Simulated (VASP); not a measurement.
Runs of VASP 6.6.1 on YbI3. The structure is that of space group Fm-3m (No. 225), or close to it. The cells are those of the table. 

| spin | cell | gap on the mesh (eV) | pressure (GPa) | moment (μB) |
| --- | --- | --- | --- | --- |
| collinear | a = 5.988 Å, angles 60.0°, 4 atoms | none | (c) | 0.09 |
| off | a = 5.801 Å, angles 60.0°, 4 atoms | none | 0.1 | - |
| collinear | a = 5.723 Å, angles 60.0°, 4 atoms | none | 0.6 | (a) |
| collinear | a = 5.693 Å, angles 60.0°, 4 atoms | none | 1.2 | 0.04 |
| collinear | a = 5.934 Å, angles 60.0°, 4 atoms | none | (b) | 0.08 |

Alike in all rows: task single point; level PBE; potentials or basis VASP PAW PBE potentials, release 64 (Yb, I); k mesh 8 × 8 × 8; cutoff (eV) 520; smearing gaussian 0.05 eV.

Question: Estimate the missing entries.

Answer: (a) 0.07; (b) -1.9; (c) -1.0.

Caveats: spin-orbit coupling is left out, which moves the levels of the heavy elements; an odd number of electrons without spin polarisation forces a metal (at least some runs); a magnetic or distorted state may lie lower (at least some runs).

A k mesh can miss the band edges, and the runs leave out spin-orbit coupling on I, Yb.

A gap of «none» marks levels without a gap at the run's occupations.

Cost: 5 timed runs behind this (PBE single point; inputs of 4 atoms) took 3.1 to 37 min of wall time each (median 7.7 min), on one MPI rank of Intel Xeon 6975P-C (Granite Rapids) or Intel Xeon Platinum 8488C (Sapphire Rapids). Launch command: `mpirun -np 1 vasp_std > vasp.out`. The hosts were shared with other jobs.
